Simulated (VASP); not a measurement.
# Ir (P6_3/mmc) in VASP: single point with PBEsol

Aim: the single point of Ir with PBEsol.

Program: VASP 6.6.1. These are calculated values, not measurements. Logs are shortened: lines on timing, memory, paths and dates and some standing lists are left out, and cuts for length are marked.

**1. The cell of the first run**

The structure is hexagonal, space group P6_3/mmc (No. 194). The conventional cell has a = 2.711 Å, b = 2.711 Å, c = 8.847 Å, α = 90.00°, β = 90.00°, γ = 120.00°. Ir (site symmetry -3m) has 12 Ir at 2.71 Å within 3.6 Å. Ir (site symmetry -6m2) has 12 Ir at 2.71 Å within 3.6 Å.

**2. Single point, PBEsol**

INCAR

```
PREC = Accurate ; ENCUT = 520
EDIFF = 1E-7 ; ISMEAR = 0
SIGMA = 0.1 ; LREAL = False
LASPH = True ; NELM = 60
ALGO = Fast ; ISIF = 2
LWAVE = False ; LCHARG = False
GGA = PS ; NBANDS = 26
```

KPOINTS

```
regular mesh
0
Gamma
  18 18 6
```

POSCAR

```
Ir
1.0
    2.7107274436      0.0000000000      0.0000000000
   -1.3553637218      2.3475588288      0.0000000000
    0.0000000000      0.0000000000      8.8474031607
Ir
4
Direct
    0.0000000000      0.0000000000      0.0000000000
    0.3333333333      0.6666666667      0.2500000000
    0.0000000000      0.0000000000      0.5000000000
    0.6666666667      0.3333333333      0.7500000000
```

Potentials or basis: VASP PAW PBE potentials, release 64 (Ir).

Started as:

```
$ cat potpaw_PBE.64/Ir/POTCAR > POTCAR
$ mpirun -np 1 vasp_std > vasp.out
```

OUTCAR:

```text
PREC = Accurate
   ENCUT = 520
   EDIFF = 1E-7
   ISMEAR = 0
   LREAL = False
   LASPH = True
   NELM = 60
   ISIF = 2
   GGA = PS

 ion  position               nearest neighbor table
   1  0.000  0.000  0.000-   2 2.71   4 2.71   2 2.71   4 2.71   4 2.71   2 2.71
   2  0.333  0.667  0.250-   1 2.71   3 2.71   1 2.71   3 2.71   1 2.71   3 2.71
   3  0.000  0.000  0.500-   2 2.71   4 2.71   2 2.71   4 2.71   4 2.71   2 2.71
   4  0.667  0.333  0.750-   1 2.71   3 2.71   1 2.71   3 2.71   1 2.71   3 2.71

  LATTYP: Found a hexagonal cell.
 ALAT       =     2.7107274436
 C/A-ratio  =     3.2638483008

  Lattice vectors:

 A1 = (   2.7107274436,   0.0000000000,   0.0000000000)
 A2 = (  -1.3553637218,   2.3475588288,   0.0000000000)
 A3 = (   0.0000000000,   0.0000000000,   8.8474031607)

Analysis of symmetry for initial positions (statically):
=====================================================================
 Subroutine PRICEL returns:
 Original cell was already a primitive cell.

 Routine SETGRP: Setting up the symmetry group for a
 hexagonal supercell.

 Subroutine GETGRP returns: Found 24 space group operations
 (whereof 12 operations were pure point group operations)
 out of a pool of 24 trial point group operations.

The static configuration has the point symmetry D_3d.
 The point group associated with its full space group is D_6h.

Analysis of symmetry for dynamics (positions and initial velocities):
=====================================================================
 Subroutine PRICEL returns:
 Original cell was already a primitive cell.

 Routine SETGRP: Setting up the symmetry group for a
 hexagonal supercell.

 Subroutine GETGRP returns: Found 24 space group operations
 (whereof 12 operations were pure point group operations)
 out of a pool of 24 trial point group operations.

The dynamic configuration has the point symmetry D_3d.
 The point group associated with its full space group is D_6h.

 Subroutine INISYM returns: Found 24 space group operations
 (whereof 12 operations are pure point group operations),
 and found     1 'primitive' translations

----------------------------------------------------------------------------------------

                                     Primitive cell

  volume of cell :      56.3013

  direct lattice vectors                    reciprocal lattice vectors
     2.710727444  0.000000000  0.000000000     0.368904665  0.212987208  0.000000000
    -1.355363722  2.347558829  0.000000000     0.000000000  0.425974416  0.000000000
     0.000000000  0.000000000  8.847403161     0.000000000  0.000000000  0.113027516

  length of vectors
     2.710727444  2.710727444  8.847403161     0.425974416  0.425974416  0.113027516

  position of ions in fractional coordinates (direct lattice)
     0.000000000  0.000000000  0.000000000
     0.333333333  0.666666667  0.250000000
     0.000000000  0.000000000  0.500000000
     0.666666667  0.333333333  0.750000000

  ion indices of the primitive-cell ions
   primitive index   ion index
                 1           1
                 2           2
                 3           3
                 4           4

----------------------------------------------------------------------------------------

 KPOINTS: regular mesh

Automatic generation of k-mesh.
 Grid dimensions read from file:
 generate k-points for:   18   18    6

 Generating k-lattice:

  Cartesian coordinates                     Fractional coordinates (reciprocal lattice)
     0.020494704  0.011832623  0.000000000     0.055555556  0.000000000  0.000000000
     0.000000000  0.023665245  0.000000000     0.000000000  0.055555556  0.000000000
     0.000000000  0.000000000  0.018837919     0.000000000  0.000000000  0.166666667

  Length of vectors
     0.023665245  0.023665245  0.018837919

  Shift w.r.t. Gamma in fractional coordinates (k-lattice)
     0.000000000  0.000000000  0.000000000

 Subroutine IBZKPT returns following result:
 ===========================================

 Found    148 irreducible k-points:

 Following reciprocal coordinates:
            Coordinates               Weight
  0.000000  0.000000  0.000000      1.000000
  0.055556  0.000000  0.000000      6.000000
  0.111111  0.000000  0.000000      6.000000
  0.166667  0.000000  0.000000      6.000000
  0.222222  0.000000  0.000000      6.000000
  0.277778  0.000000  0.000000      6.000000
[... 16 lines left out ...]
  0.333333  0.111111  0.000000     12.000000
  0.388889  0.111111  0.000000     12.000000
 [... further k-points ...]
   k-points           NKPTS =    148   k-points in BZ     NKDIM =    148   number of bands    NBANDS=     26
   number of dos      NEDOS =    301   number of ions     NIONS =      4
   total plane-waves  NPLWV =  28000
   dimension x,y,z NGX =    20 NGY =   20 NGZ =   70
   dimension x,y,z NGXF=    40 NGYF=   40 NGZF=  140
   ions per type =               4
   NGX,Y,Z   is equivalent  to a cutoff of  12.27, 12.27, 13.15 a.u.
   NGXF,Y,Z  is equivalent  to a cutoff of  24.53, 24.53, 26.31 a.u.
 SYSTEM =  unknown system
   PREC   = accura    normal or accurate (medium, high low for compatibility)
   ISTART =      0    job   : 0-new  1-cont  2-samecut
   ICHARG =      2    charge: 1-file 2-atom 10-const
   ISPIN  =      1    spin polarized calculation?
   LNONCOLLINEAR =      F non collinear calculations
   LSORBIT =      F    spin-orbit coupling
   LASPH  =      T    aspherical Exc in radial PAW
   ENCUT  =  520.0 eV  38.22 Ry    6.18 a.u.   5.04  5.04 16.45*2*pi/ulx,y,z
   NELM   =     60;   NELMIN=  2; NELMDL= -5     # of ELM steps
   EDIFF  = 0.1E-06   stopping-criterion for ELM
   LREAL  =      F    real-space projection
   EDIFFG = 0.1E-05   stopping-criterion for IOM
   NSW    =      0    number of steps for IOM
   IBRION =     -1    ionic relax: 0-MD 1-quasi-New 2-CG
   NFREE  =      0    steps in history (QN), initial steepest desc. (CG)
   ISIF   =      2    stress and relaxation
   ISYM   =      2    0-nonsym 1-usesym 2-fastsym
   POTIM  = 0.5000    time-step for ionic-motion
   TEBEG  =    0.0;   TEEND  =   0.0 temperature during run
   PSTRESS=    0.0 pullay stress
   NELECT =      36.0000    total number of electrons
   NUPDOWN=      -1.0000    fix difference up-down
   EMIN   =  10.00;   EMAX   =-10.00  energy-range for DOS
   EFERMI =   0.00;   METHOD = LEGACY
   ISMEAR =     0;   SIGMA  =   0.10  broadening in eV -4-tet -1-fermi 0-gaus
   EFERMI_NEDOS =   21; number of points for ismear=-14 and -15
   IALGO  =     68    algorithm
   IMIX   =      4    mixing-type and parameters
     AMIX     =   0.40;   BMIX     =  1.00
     AMIX_MAG =   1.60;   BMIX_MAG =  1.00
  volume/ion in A,a.u.               =      14.08        94.98
  Fermi-wavevector in a.u.,A,eV,Ry     =   1.410380  2.665233 27.064342  1.989173
  Thomas-Fermi vector in A             =   2.532340
   LORBIT       =      0    0 simple, 1 ext, 2 COOP (PROOUT), +10 PAW based schemes
   GGA     = PS    functional components
   LHFCALC =     F    Hartree Fock is set to
   AEXX    =    0.0000 exact exchange contribution
   IVDW    =     0    specifies the selected vdW correction
   LEPSILON=     F    determine dielectric tensor
   LRPA    =     F    only Hartree local field effects (RPA)
 non-spin polarized calculation
 RMM-DIIS sequential band-by-band and
 Gauss-broadening in eV      SIGMA  =   0.10
  energy-cutoff  :      520.00
  volume of cell :       56.30
 maximum number of plane-waves:      1539
   NGX = 11   NGY = 11   NGZ = 33

 number of electron      36.0000000 magnetization

 Free energy of the ion-electron system (eV)
  ---------------------------------------------------
  ext. energy  EPLUGINS =         0.00000000
  ---------------------------------------------------
  free energy    TOTEN  =       -39.14821471 eV

  energy without entropy =      -39.12930075  energy(sigma->0) =      -39.13875773

 E-fermi :  10.3625     XC(G=0): -14.1318

 val. band max:       10.3579951800   @ k =   0.3333   0.3333   0.0000
 cond. band min:      10.3659187097   @ k =   0.1111   0.0000   0.3333
 fundamental gap:      0.0079235297
 Fermi energy:        10.3625137945

 k-point     1 :       0.0000    0.0000    0.0000
  band No.  band energies     occupation
      1      -0.9112      2.00000
      2       1.2954      2.00000
      3       1.3379      2.00000
      4       2.1381      2.00000
      5       5.8798      2.00000
      6       5.9255      2.00000
[... 18 lines left out ...]
     25      17.5375      0.00000
     26      23.3017      0.00000

 k-point     2 :       0.0556    0.0000    0.0000
  band No.  band energies     occupation
      1      -0.7881      2.00000
      2       1.4128      2.00000
      3       1.4549      2.00000
      4       2.2517      2.00000
      5       5.7112      2.00000
      6       5.8424      2.00000
[... 18 lines left out ...]
     25      17.4976      0.00000
     26      23.4925      0.00000

 k-point     3 :       0.1111    0.0000    0.0000
  band No.  band energies     occupation
      1      -0.4288      2.00000
      2       1.7437      2.00000
      3       1.7848      2.00000
      4       2.5727      2.00000
      5       5.3551      2.00000
      6       5.6241      2.00000
[... 18 lines left out ...]
     25      17.3823      0.00000
     26      23.9815      0.00000

 k-point     4 :       0.1667    0.0000    0.0000
  band No.  band energies     occupation
      1       0.1347      2.00000
      2       2.2095      2.00000
      3       2.2492      2.00000
      4       3.0288      2.00000
      5       4.9816      2.00000
      6       5.3348      2.00000
[... 18 lines left out ...]
     25      17.2124      0.00000
     26      24.4666      0.00000

 k-point     5 :       0.2222    0.0000    0.0000
  band No.  band energies     occupation
      1       0.8387      2.00000
      2       2.6351      2.00000
      3       2.6715      2.00000
      4       3.4461      2.00000
      5       4.7066      2.00000
      6       5.0183      2.00000
[... 18 lines left out ...]
     25      17.0352      0.00000
     26      23.9704      0.00000

 k-point     6 :       0.2778    0.0000    0.0000
  band No.  band energies     occupation
      1       1.5624      2.00000
      2       2.8263      2.00000
      3       2.8388      2.00000
      4       3.5522      2.00000
      5       4.5406      2.00000
      6       4.6805      2.00000
[... 427 lines left out ...]
 k-point    21 :       0.2222    0.1111    0.0000
  band No.  band energies     occupation
      1       1.8997      2.00000
      2       3.0823      2.00000
      3       3.1029      2.00000
      4       3.8550      2.00000
      5       4.7227      2.00000
      6       4.7908      2.00000
[... 18 lines left out ...]
     25      17.5122      0.00000
     26      22.1520      0.00000

 k-point    22 :       0.2778    0.1111    0.0000
  band No.  band energies     occupation
      1       2.4380      2.00000
      2       2.9773      2.00000
      3       3.2353      2.00000
      4       3.6800      2.00000
      5       4.5114      2.00000
      6       4.5883      2.00000
[... 18 lines left out ...]
     25      18.5704      0.00000
     26      20.0686      0.00000

 k-point    23 :       0.3333    0.1111    0.0000
  band No.  band energies     occupation
      1       2.5557      2.00000
      2       2.7819      2.00000
      3       3.2851      2.00000
      4       3.7083      2.00000
      5       4.3789      2.00000
      6       4.3878      2.00000
[... 18 lines left out ...]
     25      18.0932      0.00000
     26      18.9932      0.00000

 k-point    24 :       0.3889    0.1111    0.0000
  band No.  band energies     occupation
      1       2.5213      2.00000
      2       2.6279      2.00000
      3       3.1681      2.00000
      4       3.7691      2.00000
      5       4.2306      2.00000
      6       4.4756      2.00000
[... 18 lines left out ...]
     25      18.3325      0.00000
     26      18.4235      0.00000

 [... further k-points ...]
[... 5 lines left out ...]
  --------------------------------------------------------------------------------------
  -------------------------------------------------------------------------------------
  Total        0.3458888      0.3458888      0.3489049      0.0000000      0.0000000     -0.0000000
  in kB        9.8430323      9.8430323      9.9288618      0.0000000      0.0000000     -0.0000000
  external PRESSURE =       9.8716421 kB  Pullay stress =       0.0000000 kB

 VOLUME and BASIS-vectors are now :
 -----------------------------------------------------------------------------
  energy-cutoff  :      520.00
  volume of cell :       56.30
      direct lattice vectors                 reciprocal lattice vectors
     2.710727444  0.000000000  0.000000000     0.368904665  0.212987208  0.000000000
    -1.355363722  2.347558829  0.000000000     0.000000000  0.425974416  0.000000000
     0.000000000  0.000000000  8.847403161     0.000000000  0.000000000  0.113027516

 POSITION                                       TOTAL-FORCE (eV/Angst)
 -----------------------------------------------------------------------------------
      0.00000      0.00000      0.00000        -0.000000      0.000000      0.000000
     -0.00000      1.56504      2.21185         0.000000      0.000000      0.000000
      0.00000      0.00000      4.42370        -0.000000      0.000000      0.000000
      1.35536      0.78252      6.63555        -0.000000     -0.000000     -0.000000
 -----------------------------------------------------------------------------------
    total drift:                                0.000000     -0.000000      0.000000

  FREE ENERGIE OF THE ION-ELECTRON SYSTEM (eV)
  ---------------------------------------------------
  free  energy   TOTEN  =       -39.1482147102 eV

  energy  without entropy=      -39.1293007453  energy(sigma->0) =      -39.13875773
```

It took 2.2 min on 1 thread of Intel Xeon 6975P-C (Granite Rapids), shared host; peak memory 0.29 GiB.

What came out:

```
Free energy            : -39.1482 eV
Pressure               : 1.0 GPa
Band gap on the k mesh : zero (band 18 reaches 11.37 eV, above the bottom of band 19 at 8.79 eV)
```

Caveat: the PAW data sets were made with another functional, which shifts forces and pressure a little; spin-orbit coupling is left out, which moves the levels of the heavy elements.
